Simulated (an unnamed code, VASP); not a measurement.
One calculation of Hf4N, two programs

```xyz
10
Lattice="6.3424 0.0000 0.0000 0.0000 5.0168 0.0000 0.0000 0.0000 22.1665" Properties=species:S:1:pos:R:3 pbc="T T T"
Hf    0.0000    3.7626    4.0000
Hf    3.1712    3.7626    4.0000
Hf    1.5856    1.2542    4.9154
Hf    4.7568    1.2542    4.9154
Hf    1.5856    3.7626    6.5720
Hf    4.7568    3.7626    6.5720
Hf    0.0000    1.2542    7.4665
Hf    3.1712    1.2542    7.4665
N     0.7928    2.5084   10.4665
N     0.7928    2.5084   11.5665
```

Alike in both runs: task single point; functional PBE; dispersion D3(BJ); k mesh 4 × 6 × 1; occupations gaussian, width 0.1 eV; no spin polarisation.

|  | VASP | unnamed code |
| --- | --- | --- |
| version | VASP 6.6.1 | unnamed code |
| potentials or method | VASP PAW PBE potentials, release 64 (Hf_pv, N) | scalar-relativistic, plane waves, PAW |
| plane-wave cutoff (eV) | 520 | 420 |
| valence electrons in the cell | 90 | 218 |

|  | VASP | unnamed code | unnamed code less VASP |
| --- | --- | --- | --- |
| gap on the k mesh at the Fermi level (eV) | none | none | - |
| rms of the force components (eV/Å) | 0.640 | 0.189 | -0.4510 |

Atom by atom the forces differ by 0.463 eV/Å (rms over components). A gap of «none» marks a metal or a gap that the smearing closes. One of these differences is far larger than is usual between the two programs; its cause wasn't traced. VASP's potentials hold 90 valence electrons a cell and the unnamed code's 218, so a difference there can come from the potentials and not from the codes.

Neither program's run includes spin-orbit coupling. Noted on VASP's run: the standard files for N, O and F lose accuracy on very short bonds.

How long it took:

- unnamed code: 63 s of wall time on 4 threads of an Arm Neoverse N1, started by `dft run input.yaml --threads 4 --pin off --max-ram 12288MiB --backend cpu --events-out ev --progress --plain --runs-dir out`.

Each time is that of a single run on a shared host, so it is rough. A time includes anything else that the run computed. The unnamed code was a development build.
